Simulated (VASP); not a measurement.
Write the native input for VASP 6.6.1 that does the following.

| Item | Value |
| --- | --- |
| Task | single point |
| Functional | PBE |
| Potentials or basis | VASP PAW PBE potentials, release 64 (Cd, Si, N) |
| Cutoff | 520 eV |
| k mesh | 10 × 10 × 10 |
| Occupations | fermi-dirac, width 0.02 eV |
| Spin | no spin polarisation |
| Dipole correction | no |
| Further INCAR settings | ALGO = Normal; EDIFF = 1e-06; NBANDS = 21 |

The structure of CdSiN2 lies in POSCAR:

```
CdSiN2
1.0
    1.5717260937      0.9074364833      5.7536269267
   -1.5717260937      0.9074364833      5.7536269267
    0.0000000000     -1.8148729666      5.7536269267
Cd Si N
1 1 2
Direct
    0.9971033144     -0.0028966856     -0.0028966856
    0.4921061189      0.4921061189      0.4921061189
    0.3980040026      0.3980040026      0.3980040026
    0.8627865640      0.8627865640      0.8627865640
```

This cell differs from its parent crystal: strain +0.5%.

The input as run:

INCAR

```
ALGO = Normal
EDIFF = 1E-6
ENCUT = 520
GGA = PE
ISIF = 2
ISMEAR = -1
LASPH = T
LCHARG = T
LELF = T
LREAL = F
LVHAR = T
LWAVE = F
NBANDS = 21
NELM = 100
PREC = Accurate
SIGMA = 0.02
```

KPOINTS

```
k-points
0
Gamma
  10 10 10
```

Potentials or basis: VASP PAW PBE potentials, release 64 (Cd, Si, N).

Run with:

```sh
$ cat potpaw_PBE.64/Cd/POTCAR potpaw_PBE.64/Si/POTCAR potpaw_PBE.64/N/POTCAR > POTCAR
$ mpirun -np 1 vasp_std > vasp.out
```

Results of the run:

```json
{"Pressure": "3.3 GPa", "Largest force": "0.354 eV/Å", "Band gap on the k mesh": "zero (band 13 reaches 5.66 eV, above the bottom of band 14 at 5.65 eV)"}
```

Caveat: the cell differs from its parent crystal (strain +0.5%).

It took 6.6 min on 1 thread of AMD EPYC 9R45 (Zen 5), on a shared host, peak memory 0.35 GiB.
